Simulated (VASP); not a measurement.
# Hf (Fm-3m) in VASP: single point with PBEsol

Aim: the single point of Hf with PBEsol.

Program: VASP 6.6.1. These are calculated values, not measurements. Logs are shortened: lines on timing, memory, paths and dates and some standing lists are left out, and cuts for length are marked.

## 1. The cell of the first run

The structure is cubic, space group Fm-3m (No. 225). The conventional cell has a = 3.759 Å, b = 3.759 Å, c = 3.759 Å, α = 90.00°, β = 90.00°, γ = 90.00°. Within 3.5 Å of Hf (site symmetry m-3m) lie 12 Hf at 2.66 Å.

This isn't the form of Hf at room conditions, which is hcp.

## 2. Single point, PBEsol (13.28 Å³/atom)

File INCAR:

```
PREC = Accurate
ENCUT = 500
EDIFF = 1E-6
ISMEAR = -1
SIGMA = 0.08
LREAL = False
LASPH = True
NELM = 120
ALGO = Normal
ISIF = 2
LWAVE = False
LCHARG = True
GGA = PS
LELF = True
LVHAR = True
NBANDS = 11
GGA_COMPAT = False
```

File KPOINTS:

```
regular mesh
0
Gamma
  18 18 18
```

File POSCAR:

```
Hf
1.0
    0.0000000000      1.8795487475      1.8795487475
    1.8795487475      0.0000000000      1.8795487475
    1.8795487475      1.8795487475      0.0000000000
Hf
1
Direct
    0.0000000000      0.0000000000      0.0000000000
```

Potentials or basis: VASP PAW PBE potentials, release 64 (Hf_pv).

On the command line:

```bash
$ cat potpaw_PBE.64/Hf_pv/POTCAR > POTCAR
$ mpirun -np 1 vasp_std > vasp.out
```

OUTCAR:

```text
PREC = Accurate
   ENCUT = 500
   EDIFF = 1E-6
   ISMEAR = -1
   LREAL = False
   LASPH = True
   NELM = 120
   ISIF = 2
   GGA = PS

 ion  position               nearest neighbor table
   1  0.000  0.000  0.000-

  LATTYP: Found a face centered cubic cell.
 ALAT       =     3.7590974950

  Lattice vectors:

 A1 = (   0.0000000000,   1.8795487475,   1.8795487475)
 A2 = (   1.8795487475,   0.0000000000,   1.8795487475)
 A3 = (   1.8795487475,   1.8795487475,   0.0000000000)

Analysis of symmetry for initial positions (statically):
=====================================================================
 Subroutine PRICEL returns:
 Original cell was already a primitive cell.

 Routine SETGRP: Setting up the symmetry group for a
 face centered cubic supercell.

 Subroutine GETGRP returns: Found 48 space group operations
 (whereof 48 operations were pure point group operations)
 out of a pool of 48 trial point group operations.

The static configuration has the point symmetry O_h .

Analysis of symmetry for dynamics (positions and initial velocities):
=====================================================================
 Subroutine PRICEL returns:
 Original cell was already a primitive cell.

 Routine SETGRP: Setting up the symmetry group for a
 face centered cubic supercell.

 Subroutine GETGRP returns: Found 48 space group operations
 (whereof 48 operations were pure point group operations)
 out of a pool of 48 trial point group operations.

The dynamic configuration has the point symmetry O_h .

 Subroutine INISYM returns: Found 48 space group operations
 (whereof 48 operations are pure point group operations),
 and found     1 'primitive' translations

----------------------------------------------------------------------------------------

                                     Primitive cell

  volume of cell :      13.2798

  direct lattice vectors                    reciprocal lattice vectors
     0.000000000  1.879548747  1.879548747    -0.266021299  0.266021299  0.266021299
     1.879548747  0.000000000  1.879548747     0.266021299 -0.266021299  0.266021299
     1.879548747  1.879548747  0.000000000     0.266021299  0.266021299 -0.266021299

  length of vectors
     2.658083330  2.658083330  2.658083330     0.460762406  0.460762406  0.460762406

  position of ions in fractional coordinates (direct lattice)
     0.000000000  0.000000000  0.000000000

  ion indices of the primitive-cell ions
   primitive index   ion index
                 1           1

----------------------------------------------------------------------------------------

 KPOINTS: regular mesh

Automatic generation of k-mesh.
 Grid dimensions read from file:
 generate k-points for:   18   18   18

 Generating k-lattice:

  Cartesian coordinates                     Fractional coordinates (reciprocal lattice)
    -0.014778961  0.014778961  0.014778961     0.055555556  0.000000000  0.000000000
     0.014778961 -0.014778961  0.014778961     0.000000000  0.055555556  0.000000000
     0.014778961  0.014778961 -0.014778961     0.000000000  0.000000000  0.055555556

  Length of vectors
     0.025597911  0.025597911  0.025597911

  Shift w.r.t. Gamma in fractional coordinates (k-lattice)
     0.000000000  0.000000000  0.000000000

 Subroutine IBZKPT returns following result:
 ===========================================

 Found    195 irreducible k-points:

 Following reciprocal coordinates:
            Coordinates               Weight
  0.000000  0.000000  0.000000      1.000000
  0.055556  0.000000  0.000000      8.000000
  0.111111  0.000000  0.000000      8.000000
  0.166667  0.000000  0.000000      8.000000
  0.222222  0.000000  0.000000      8.000000
  0.277778  0.000000  0.000000      8.000000
[... 16 lines left out ...]
 -0.277778  0.055556  0.000000     24.000000
 -0.222222  0.055556  0.000000     24.000000
 [... further k-points ...]
   k-points           NKPTS =    195   k-points in BZ     NKDIM =    195   number of bands    NBANDS=     11
   number of dos      NEDOS =    301   number of ions     NIONS =      1
   total plane-waves  NPLWV =   8000
   dimension x,y,z NGX =    20 NGY =   20 NGZ =   20
   dimension x,y,z NGXF=    40 NGYF=   40 NGZF=   40
   ions per type =               1
   NGX,Y,Z   is equivalent  to a cutoff of  12.51, 12.51, 12.51 a.u.
   NGXF,Y,Z  is equivalent  to a cutoff of  25.02, 25.02, 25.02 a.u.
 SYSTEM =  unknown system
   PREC   = accura    normal or accurate (medium, high low for compatibility)
   ISTART =      0    job   : 0-new  1-cont  2-samecut
   ICHARG =      2    charge: 1-file 2-atom 10-const
   ISPIN  =      1    spin polarized calculation?
   LNONCOLLINEAR =      F non collinear calculations
   LSORBIT =      F    spin-orbit coupling
   LASPH  =      T    aspherical Exc in radial PAW
   ENCUT  =  500.0 eV  36.75 Ry    6.06 a.u.   4.85  4.85  4.85*2*pi/ulx,y,z
   NELM   =    120;   NELMIN=  2; NELMDL= -5     # of ELM steps
   EDIFF  = 0.1E-05   stopping-criterion for ELM
   LREAL  =      F    real-space projection
   EDIFFG = 0.1E-04   stopping-criterion for IOM
   NSW    =      0    number of steps for IOM
   IBRION =     -1    ionic relax: 0-MD 1-quasi-New 2-CG
   NFREE  =      0    steps in history (QN), initial steepest desc. (CG)
   ISIF   =      2    stress and relaxation
   ISYM   =      2    0-nonsym 1-usesym 2-fastsym
   POTIM  = 0.5000    time-step for ionic-motion
   TEBEG  =    0.0;   TEEND  =   0.0 temperature during run
   PSTRESS=    0.0 pullay stress
   NELECT =      10.0000    total number of electrons
   NUPDOWN=      -1.0000    fix difference up-down
   EMIN   =  10.00;   EMAX   =-10.00  energy-range for DOS
   EFERMI =   0.00;   METHOD = LEGACY
   ISMEAR =    -1;   SIGMA  =   0.08  broadening in eV -4-tet -1-fermi 0-gaus
   EFERMI_NEDOS =   21; number of points for ismear=-14 and -15
   IALGO  =     38    algorithm
   IMIX   =      4    mixing-type and parameters
     AMIX     =   0.40;   BMIX     =  1.00
     AMIX_MAG =   1.60;   BMIX_MAG =  1.00
  volume/ion in A,a.u.               =      13.28        89.62
  Fermi-wavevector in a.u.,A,eV,Ry     =   1.489400  2.814557 30.181957  2.218311
  Thomas-Fermi vector in A             =   2.602313
   LORBIT       =      0    0 simple, 1 ext, 2 COOP (PROOUT), +10 PAW based schemes
   GGA     = PS    functional components
   LHFCALC =     F    Hartree Fock is set to
   AEXX    =    0.0000 exact exchange contribution
   IVDW    =     0    specifies the selected vdW correction
   LEPSILON=     F    determine dielectric tensor
   LRPA    =     F    only Hartree local field effects (RPA)
 non-spin polarized calculation
  energy-cutoff  :      500.00
  volume of cell :       13.28
 maximum number of plane-waves:       347
   NGX =  9   NGY =  9   NGZ =  9

 number of electron      10.0000000 magnetization

 number of electron       9.9999999 magnetization

 Free energy of the ion-electron system (eV)
  ---------------------------------------------------
  ext. energy  EPLUGINS =         0.00000000
  ---------------------------------------------------
  free energy    TOTEN  =        -8.32062530 eV

  energy without entropy =       -8.30698078  energy(sigma->0) =       -8.31380304

 E-fermi :   8.9302     XC(G=0): -14.0245

 val. band max:        8.9082075274   @ k =   0.1111   0.1111   0.0000
 cond. band min:       8.9460038498   @ k =   0.3889   0.1111   0.0000
 fundamental gap:      0.0377963223
 Fermi energy:         8.9301547502

 k-point     1 :       0.0000    0.0000    0.0000
  band No.  band energies     occupation
      1     -19.1847      2.00000
      2     -19.1847      2.00000
      3     -19.1847      2.00000
      4       0.4968      2.00000
      5      10.1134      0.00000
      6      10.1134      0.00000
      7      10.1134      0.00000
      8      15.3550      0.00000
      9      15.3550      0.00000
     10      22.1066      0.00000
     11      23.3093      0.00000

 k-point     2 :       0.0556    0.0000    0.0000
  band No.  band energies     occupation
      1     -19.3308      2.00000
      2     -19.1999      2.00000
      3     -19.1999      2.00000
      4       0.7204      2.00000
      5       9.9200      0.00001
      6      10.2127      0.00000
      7      10.2127      0.00000
      8      15.2084      0.00000
      9      15.2084      0.00000
     10      22.5507      0.00000
     11      23.3088      0.00000

 k-point     3 :       0.1111    0.0000    0.0000
  band No.  band energies     occupation
      1     -19.7372      2.00000
      2     -19.2435      2.00000
      3     -19.2435      2.00000
      4       1.3379      2.00000
      5       9.4620      0.00259
      6      10.4701      0.00000
      7      10.4701      0.00000
      8      14.8761      0.00000
      9      14.8761      0.00000
     10      23.3066      0.00000
     11      23.6694      0.00000

 k-point     4 :       0.1667    0.0000    0.0000
  band No.  band energies     occupation
      1     -20.3235      2.00000
      2     -19.3094      2.00000
      3     -19.3094      2.00000
      4       2.1905      2.00000
      5       9.0128      0.52484
      6      10.7434      0.00000
      7      10.7434      0.00000
      8      14.6386      0.00000
      9      14.6386      0.00000
     10      23.3004      0.00000
     11      24.1820      0.00000

 k-point     5 :       0.2222    0.0000    0.0000
  band No.  band energies     occupation
      1     -20.9929      2.00000
      2     -19.3889      2.00000
      3     -19.3889      2.00000
      4       3.0113      2.00000
      5       8.8902      1.24478
      6      10.8035      0.00000
      7      10.8035      0.00000
      8      14.8381      0.00000
      9      14.8381      0.00000
     10      23.1916      0.00000
     11      23.4113      0.00000
[... 211 lines left out ...]
 k-point    21 :      -0.3889    0.0556    0.0000
  band No.  band energies     occupation
      1     -22.7812      2.00000
      2     -19.7561      2.00000
      3     -19.6114      2.00000
      4       3.6882      2.00000
      5       9.5490      0.00087
      6       9.9129      0.00001
      7      11.7945      0.00000
      8      17.7687      0.00000
      9      19.3276      0.00000
     10      22.1166      0.00000
     11      23.3046      0.00000

 k-point    22 :      -0.3333    0.0556    0.0000
  band No.  band energies     occupation
      1     -22.3885      2.00000
      2     -19.7145      2.00000
      3     -19.5392      2.00000
      4       3.7980      2.00000
      5       9.8943      0.00001
      6      10.1929      0.00000
      7      10.5855      0.00000
      8      16.3797      0.00000
      9      18.2678      0.00000
     10      22.1529      0.00000
     11      23.3157      0.00000

 k-point    23 :      -0.2778    0.0556    0.0000
  band No.  band energies     occupation
      1     -21.8553      2.00000
      2     -19.6474      2.00000
      3     -19.4555      2.00000
      4       3.7790      2.00000
      5       9.4323      0.00375
      6      10.3132      0.00000
      7      10.5603      0.00000
      8      15.0953      0.00000
      9      17.0472      0.00000
     10      22.6212      0.00000
     11      23.3282      0.00000

 k-point    24 :      -0.2222    0.0556    0.0000
  band No.  band energies     occupation
      1     -21.2289      2.00000
      2     -19.5614      2.00000
      3     -19.3698      2.00000
      4       3.4141      2.00000
      5       8.7648      1.77518
      6      10.6817      0.00000
      7      10.8817      0.00000
      8      14.1589      0.00000
      9      16.0085      0.00000
     10      23.2425      0.00000
     11      23.5094      0.00000

 [... further k-points ...]

------------------------ aborting loop because EDIFF is reached ----------------------------------------

  FORCE on cell =-STRESS in cart. coord.  units (eV):
  Direction    XX          YY          ZZ          XY          YZ          ZX
  --------------------------------------------------------------------------------------
  -------------------------------------------------------------------------------------
  Total        9.9025269      9.9025269      9.9025269     -0.0000000     -0.0000000      0.0000000
  in kB     1194.7191785   1194.7191785   1194.7191785     -0.0000000     -0.0000000      0.0000000
  external PRESSURE =    1194.7191785 kB  Pullay stress =       0.0000000 kB

 VOLUME and BASIS-vectors are now :
 -----------------------------------------------------------------------------
  energy-cutoff  :      500.00
  volume of cell :       13.28
      direct lattice vectors                 reciprocal lattice vectors
     0.000000000  1.879548747  1.879548747    -0.266021299  0.266021299  0.266021299
     1.879548747  0.000000000  1.879548747     0.266021299 -0.266021299  0.266021299
     1.879548747  1.879548747  0.000000000     0.266021299  0.266021299 -0.266021299

 POSITION                                       TOTAL-FORCE (eV/Angst)
 -----------------------------------------------------------------------------------
      0.00000      0.00000      0.00000         0.000000      0.000000      0.000000
 -----------------------------------------------------------------------------------
    total drift:                                0.000000      0.000000      0.000000

  FREE ENERGIE OF THE ION-ELECTRON SYSTEM (eV)
  ---------------------------------------------------
  free  energy   TOTEN  =        -8.3206252962 eV

  energy  without entropy=       -8.3069807765  energy(sigma->0) =       -8.31380304
```

Wall time 12 s (1 thread of Intel Xeon 8481C, shared host); peak memory 0.14 GiB.

Results:

* Free energy: -8.3206 eV
* Pressure: 119.5 GPa
* Band gap on the k mesh: zero (bands 5 and 6 overlap by 2.21 eV)

Caveat: the cell stands under pressure; the PAW data sets were made with another functional, which shifts forces and pressure a little; spin-orbit coupling is left out, which moves the levels of the heavy elements.

The gap in the log of VASP goes by the Fermi energy; the results here count the filled bands.